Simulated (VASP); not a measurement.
# Tl (P-3m1) in VASP: single point with PBEsol+D3(BJ)

Aim: the single point of Tl with PBEsol+D3(BJ).

All numbers are computed with VASP 6.6.1; they aren't measurements. Logs are shortened: lines on timing, memory, paths and dates and some standing lists are left out, and cuts for length are marked.

### Step 1. The cell of the first run

It takes space group P-3m1 (No. 164, trigonal). The conventional cell has a = 3.456 Å, b = 3.456 Å, c = 5.525 Å, α = 90.00°, β = 90.00°, γ = 120.00°. Within 4.5 Å of Tl (site symmetry 3m) lie 12 Tl at 3.40 to 3.46 Å.

### Step 2. Single point, PBEsol+D3(BJ)

File INCAR:

```
PREC     = Accurate       # precision mode
ENCUT    = 500            # plane-wave cutoff, eV
EDIFF    = 1E-6           # SCF threshold, eV
ISMEAR   = 1              # smearing method
SIGMA    = 0.1            # smearing width, eV
LREAL    = False          # projectors in reciprocal space
LASPH    = True           # aspherical terms in the spheres
NELM     = 120            # most SCF steps
ALGO     = Normal         # electronic algorithm
ISIF     = 2              # what is computed and relaxed
LWAVE    = False          # write WAVECAR
LCHARG   = True           # write CHGCAR
GGA      = PS             # functional
IVDW     = 12             # dispersion correction
LELF     = True           # ELF
LVHAR    = True         
NBANDS   = 20             # bands
GGA_COMPAT= False
```

File KPOINTS:

```
regular mesh
0
Gamma
  9 9 5
```

File POSCAR:

```
Tl
1.0
    3.4560000000      0.0000000000      0.0000000000
   -1.7280000000      2.9929800000      0.0000000000
    0.0000000000      0.0000000000      5.5250000000
Tl
2
Direct
    0.3333333333      0.6666666667      0.2500000000
    0.6666666667      0.3333333333      0.7481900452
```

Potentials or basis: VASP PAW PBE potentials, release 64 (Tl_d).

Launch:

```sh
> cat potpaw_PBE.64/Tl_d/POTCAR > POTCAR
> mpirun -np 1 vasp_std > vasp.out
```

OUTCAR:

```text
PREC = Accurate
   ENCUT = 500
   EDIFF = 1E-6
   ISMEAR = 1
   LREAL = False
   LASPH = True
   NELM = 120
   ISIF = 2
   GGA = PS
   IVDW = 12
 IVDW          = 12

 ion  position               nearest neighbor table
   1  0.333  0.667  0.250-   2 3.40   2 3.40   2 3.40   2 3.42   2 3.42   2 3.42
   2  0.667  0.333  0.748-   1 3.40   1 3.40   1 3.40   1 3.42   1 3.42   1 3.42

  LATTYP: Found a hexagonal cell.
 ALAT       =     3.4560000000
 C/A-ratio  =     1.5986689815

  Lattice vectors:

 A1 = (   3.4560000000,   0.0000000000,   0.0000000000)
 A2 = (  -1.7280000000,   2.9929800000,   0.0000000000)
 A3 = (   0.0000000000,   0.0000000000,   5.5250000000)

Analysis of symmetry for initial positions (statically):
=====================================================================
 Subroutine PRICEL returns:
 Original cell was already a primitive cell.

 Routine SETGRP: Setting up the symmetry group for a
 hexagonal supercell.

 Subroutine GETGRP returns: Found 12 space group operations
 (whereof  6 operations were pure point group operations)
 out of a pool of 24 trial point group operations.

The static configuration has the point symmetry C_3v.
 The point group associated with its full space group is D_3d.

Analysis of symmetry for dynamics (positions and initial velocities):
=====================================================================
 Subroutine PRICEL returns:
 Original cell was already a primitive cell.

 Routine SETGRP: Setting up the symmetry group for a
 hexagonal supercell.

 Subroutine GETGRP returns: Found 12 space group operations
 (whereof  6 operations were pure point group operations)
 out of a pool of 24 trial point group operations.

The dynamic configuration has the point symmetry C_3v.
 The point group associated with its full space group is D_3d.

 Subroutine INISYM returns: Found 12 space group operations
 (whereof  6 operations are pure point group operations),
 and found     1 'primitive' translations

----------------------------------------------------------------------------------------

                                     Primitive cell

  volume of cell :      57.1492

  direct lattice vectors                    reciprocal lattice vectors
     3.456000000  0.000000000  0.000000000     0.289351852  0.167057581  0.000000000
    -1.728000000  2.992980000  0.000000000     0.000000000  0.334115163  0.000000000
     0.000000000  0.000000000  5.525000000     0.000000000  0.000000000  0.180995475

  length of vectors
     3.456000000  3.455996713  5.525000000     0.334114845  0.334115163  0.180995475

  position of ions in fractional coordinates (direct lattice)
     0.333333333  0.666666667  0.250000000
     0.666666667  0.333333333  0.748190045

  ion indices of the primitive-cell ions
   primitive index   ion index
                 1           1
                 2           2

----------------------------------------------------------------------------------------

 KPOINTS: regular mesh

Automatic generation of k-mesh.
 Grid dimensions read from file:
 generate k-points for:    9    9    5

 Generating k-lattice:

  Cartesian coordinates                     Fractional coordinates (reciprocal lattice)
     0.032150206  0.018561953  0.000000000     0.111111111 -0.000000000  0.000000000
     0.000000000  0.037123907  0.000000000     0.000000000  0.111111111  0.000000000
     0.000000000  0.000000000  0.036199095     0.000000000  0.000000000  0.200000000

  Length of vectors
     0.037123872  0.037123907  0.036199095

  Shift w.r.t. Gamma in fractional coordinates (k-lattice)
     0.000000000  0.000000000  0.000000000

 Subroutine IBZKPT returns following result:
 ===========================================

 Found     50 irreducible k-points:

 Following reciprocal coordinates:
            Coordinates               Weight
  0.000000  0.000000  0.000000      1.000000
  0.111111 -0.000000  0.000000      6.000000
  0.222222 -0.000000  0.000000      6.000000
  0.333333  0.000000  0.000000      6.000000
  0.444444 -0.000000  0.000000      6.000000
  0.111111  0.111111  0.000000      6.000000
[... 16 lines left out ...]
  0.222222  0.111111  0.200000     12.000000
 -0.111111  0.333333  0.200000     12.000000
 [... further k-points ...]
   k-points           NKPTS =     50   k-points in BZ     NKDIM =     50   number of bands    NBANDS=     20
   number of dos      NEDOS =    301   number of ions     NIONS =      2
   total plane-waves  NPLWV =  31360
   dimension x,y,z NGX =    28 NGY =   28 NGZ =   40
   dimension x,y,z NGXF=    56 NGYF=   56 NGZF=   80
   ions per type =               2
   NGX,Y,Z   is equivalent  to a cutoff of  13.47, 13.47, 12.04 a.u.
   NGXF,Y,Z  is equivalent  to a cutoff of  26.94, 26.94, 24.07 a.u.
 SYSTEM =  unknown system
   PREC   = accura    normal or accurate (medium, high low for compatibility)
   ISTART =      0    job   : 0-new  1-cont  2-samecut
   ICHARG =      2    charge: 1-file 2-atom 10-const
   ISPIN  =      1    spin polarized calculation?
   LNONCOLLINEAR =      F non collinear calculations
   LSORBIT =      F    spin-orbit coupling
   LASPH  =      T    aspherical Exc in radial PAW
   ENCUT  =  500.0 eV  36.75 Ry    6.06 a.u.   6.30  6.30 10.07*2*pi/ulx,y,z
   NELM   =    120;   NELMIN=  2; NELMDL= -5     # of ELM steps
   EDIFF  = 0.1E-05   stopping-criterion for ELM
   LREAL  =      F    real-space projection
   EDIFFG = 0.1E-04   stopping-criterion for IOM
   NSW    =      0    number of steps for IOM
   IBRION =     -1    ionic relax: 0-MD 1-quasi-New 2-CG
   NFREE  =      0    steps in history (QN), initial steepest desc. (CG)
   ISIF   =      2    stress and relaxation
   ISYM   =      2    0-nonsym 1-usesym 2-fastsym
   POTIM  = 0.5000    time-step for ionic-motion
   TEBEG  =    0.0;   TEEND  =   0.0 temperature during run
   PSTRESS=    0.0 pullay stress
   NELECT =      26.0000    total number of electrons
   NUPDOWN=      -1.0000    fix difference up-down
   EMIN   =  10.00;   EMAX   =-10.00  energy-range for DOS
   EFERMI =   0.00;   METHOD = LEGACY
   ISMEAR =     1;   SIGMA  =   0.10  broadening in eV -4-tet -1-fermi 0-gaus
   EFERMI_NEDOS =   21; number of points for ismear=-14 and -15
   IALGO  =     38    algorithm
   IMIX   =      4    mixing-type and parameters
     AMIX     =   0.40;   BMIX     =  1.00
     AMIX_MAG =   1.60;   BMIX_MAG =  1.00
  volume/ion in A,a.u.               =      28.57       192.83
  Fermi-wavevector in a.u.,A,eV,Ry     =   1.259107  2.379367 21.570005  1.585351
  Thomas-Fermi vector in A             =   2.392683
   LORBIT       =      0    0 simple, 1 ext, 2 COOP (PROOUT), +10 PAW based schemes
   GGA     = PS    functional components
   LHFCALC =     F    Hartree Fock is set to
   AEXX    =    0.0000 exact exchange contribution
   IVDW    =    12    specifies the selected vdW correction
   LEPSILON=     F    determine dielectric tensor
   LRPA    =     F    only Hartree local field effects (RPA)
 non-spin polarized calculation
 Methfessel and Paxton  Order N= 1 SIGMA  =   0.10
  energy-cutoff  :      500.00
  volume of cell :       57.15
 maximum number of plane-waves:      1462
 NGX is ok and might be reduce to    28

 number of electron      25.9999995 magnetization

 Free energy of the ion-electron system (eV)
  ---------------------------------------------------
  ext. energy  EPLUGINS =         0.00000000
  ---------------------------------------------------
  free energy    TOTEN  =        -5.23596979 eV

  energy without entropy =       -5.23417864  energy(sigma->0) =       -5.23537274

 E-fermi :   6.3558     XC(G=0): -10.3692

 val. band max:        6.3418833667   @ k =   0.2222   0.2222   0.4000
 cond. band min:       6.3870903585   @ k =  -0.1111   0.3333   0.2000
 fundamental gap:      0.0452069918
 Fermi energy:         6.3558328268

 k-point     1 :       0.0000    0.0000    0.0000
  band No.  band energies     occupation
      1      -5.3528      2.00000
      2      -5.1165      2.00000
      3      -5.0976      2.00000
      4      -5.0976      2.00000
      5      -5.0435      2.00000
      6      -5.0435      2.00000
[... 12 lines left out ...]
     19      17.1970      0.00000
     20      17.3088      0.00000

 k-point     2 :       0.1111   -0.0000    0.0000
  band No.  band energies     occupation
      1      -5.3154      2.00000
      2      -5.1571      2.00000
      3      -5.0559      2.00000
      4      -5.0451      2.00000
      5      -5.0340      2.00000
      6      -5.0098      2.00000
[... 12 lines left out ...]
     19      17.0394      0.00000
     20      18.1602      0.00000

 k-point     3 :       0.2222   -0.0000    0.0000
  band No.  band energies     occupation
      1      -5.3273      2.00000
      2      -5.1486      2.00000
      3      -5.1013      2.00000
      4      -5.0578      2.00000
      5      -5.0573      2.00000
      6      -4.9252      2.00000
[... 12 lines left out ...]
     19      16.3254      0.00000
     20      17.6484      0.00000

 k-point     4 :       0.3333    0.0000    0.0000
  band No.  band energies     occupation
      1      -5.4082      2.00000
      2      -5.2226      2.00000
      3      -5.1918      2.00000
      4      -5.1128      2.00000
      5      -4.9755      2.00000
      6      -4.8765      2.00000
[... 12 lines left out ...]
     19      15.3109      0.00000
     20      16.7077      0.00000

 k-point     5 :       0.4444   -0.0000    0.0000
  band No.  band energies     occupation
      1      -5.4641      2.00000
      2      -5.3058      2.00000
      3      -5.2353      2.00000
      4      -5.1464      2.00000
      5      -4.9231      2.00000
      6      -4.9153      2.00000
[... 12 lines left out ...]
     19      14.6906      0.00000
     20      16.2265      0.00000
[... 353 lines left out ...]
      6      -4.8468      2.00000
[... 12 lines left out ...]
     19      14.7159      0.00000
     20      15.7087      0.00000

 k-point    22 :       0.1111    0.1111    0.2000
  band No.  band energies     occupation
      1      -5.2599      2.00000
      2      -5.1816      2.00000
      3      -5.1276      2.00000
      4      -5.0609      2.00000
      5      -5.0412      2.00000
      6      -4.9744      2.00000
[... 12 lines left out ...]
     19      16.7686      0.00000
     20      17.5043      0.00000

 k-point    23 :       0.2222    0.1111    0.2000
  band No.  band energies     occupation
      1      -5.3026      2.00000
      2      -5.2163      2.00000
      3      -5.1580      2.00000
      4      -5.0854      2.00000
      5      -5.0222      2.00000
      6      -4.9055      2.00000
[... 12 lines left out ...]
     19      16.6128      0.00000
     20      17.0355      0.00000

 k-point    24 :      -0.1111    0.3333    0.2000
  band No.  band energies     occupation
      1      -5.3032      2.00000
      2      -5.2187      2.00000
      3      -5.1530      2.00000
      4      -5.0855      2.00000
      5      -5.0224      2.00000
      6      -4.9106      2.00000
[... 12 lines left out ...]
     19      16.6225      0.00000
     20      17.0205      0.00000

 [... further k-points ...]

------------------------ aborting loop because EDIFF is reached ----------------------------------------

 Edisp (eV)   -0.76783

 E8    (eV) :    -0.5724

  FORCE on cell =-STRESS in cart. coord.  units (eV):
  Direction    XX          YY          ZZ          XY          YZ          ZX
  --------------------------------------------------------------------------------------
  -------------------------------------------------------------------------------------
  Total      -0.84715    -0.84715    -0.48306     0.00000     0.00000     0.00000
  in kB     -23.74998   -23.74991   -13.54272     0.00000     0.00000     0.00000
  external pressure =      -20.35 kB  Pullay stress =        0.00 kB

 VOLUME and BASIS-vectors are now :
 -----------------------------------------------------------------------------
  energy-cutoff  :      500.00
  volume of cell :       57.15
      direct lattice vectors                 reciprocal lattice vectors
     3.456000000  0.000000000  0.000000000     0.289351852  0.167057581  0.000000000
    -1.728000000  2.992980000  0.000000000     0.000000000  0.334115163  0.000000000
     0.000000000  0.000000000  5.525000000     0.000000000  0.000000000  0.180995475

 POSITION                                       TOTAL-FORCE (eV/Angst)
 -----------------------------------------------------------------------------------
     -0.00000      1.99532      1.38125         0.000000     -0.000000     -0.028503
      1.72800      0.99766      4.13375        -0.000000      0.000000      0.028503
 -----------------------------------------------------------------------------------
    total drift:                                0.000000      0.000000      0.000033

  FREE ENERGIE OF THE ION-ELECTRON SYSTEM (eV)
  ---------------------------------------------------
  free  energy   TOTEN  =        -6.0037980466 eV

  energy  without entropy=       -6.0020069048  energy(sigma->0) =       -6.00320100
```

Run time: 45 s. Hardware: 1 thread of Intel Xeon 8481C, shared host; peak memory 0.21 GiB.

Results:

```yaml
Free_energy: -6.0038 eV
Pressure: -2.0 GPa
Largest_force: 0.029 eV/Å
Band_gap_on_the_k_mesh: zero (bands 13 and 14 overlap by 3.68 eV)
Dispersion_energy_per_atom: -0.384 eV
```

Forces on the atoms (eV/Å):
```
Tl   0.000  0.000 -0.029
Tl   0.000  0.000  0.029
```

Caveat: three body term missing; the PAW data sets were made with another functional, which shifts forces and pressure a little; spin-orbit coupling is left out, which moves the levels of the heavy elements.

The gap in the log of VASP goes by the Fermi energy; the results here count the filled bands.